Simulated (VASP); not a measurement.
Wanted: the native input for a VASP 6.6.1 run.

```yaml
Task: single point
Functional: PBE
Potentials_or_basis: VASP PAW PBE potentials, release 64 (Pt)
Cutoff: 520 eV
k_mesh: 18 × 18 × 14
Occupations: gaussian, width 0.1 eV
Spin: no spin polarisation
Dipole_correction: no
Further_INCAR_settings: ALGO = Fast; EDIFF = 1e-07; NBANDS = 17
```

The structure of Pt lies in POSCAR:

```
Pt
1.0
    2.0247561550      2.0247561550      0.0000000000
   -2.0247561550      2.0247561550      0.0000000000
    0.0000000000      0.0000000000      4.0495123099
Pt
2
Direct
    0.0000000000      0.0000000000      0.0000000000
    0.5000000000      0.5000000000      0.5000000000
```

This cell differs from its parent crystal: equal strain along all axes, cell held: +2.0 %.

One way to write it, as run:

INCAR

```
PREC = Accurate
ENCUT = 520
EDIFF = 1E-7
ISMEAR = 0
SIGMA = 0.1
LREAL = F
LASPH = T
NELM = 80
ALGO = Fast
ISIF = 2
LWAVE = F
LCHARG = F
GGA = PE
NBANDS = 17
```

KPOINTS

```
regular mesh
0
Gamma
  18 18 14
```

Potentials or basis: VASP PAW PBE potentials, release 64 (Pt).

Command:

```console
$ cat potpaw_PBE.64/Pt/POTCAR > POTCAR
$ mpirun -np 1 vasp_std > vasp.out
```

It gave:

| Item | Value |
| --- | --- |
| Pressure | -12.9 GPa |
| Band gap on the k mesh | zero (bands 10 and 11 overlap by 1.41 eV) |

Caveat: the cell differs from its parent crystal (equal strain along all axes, cell held: +2.0 %); the cell stands under tension; spin-orbit coupling is left out, which moves the levels of the heavy elements.

Wall time 2.7 min on 1 thread of Intel(R) Xeon(R) Platinum 8124M CPU @ 3.00GHz (Skylake/Cascade Lake) (shared host), peak memory 0.31 GiB.
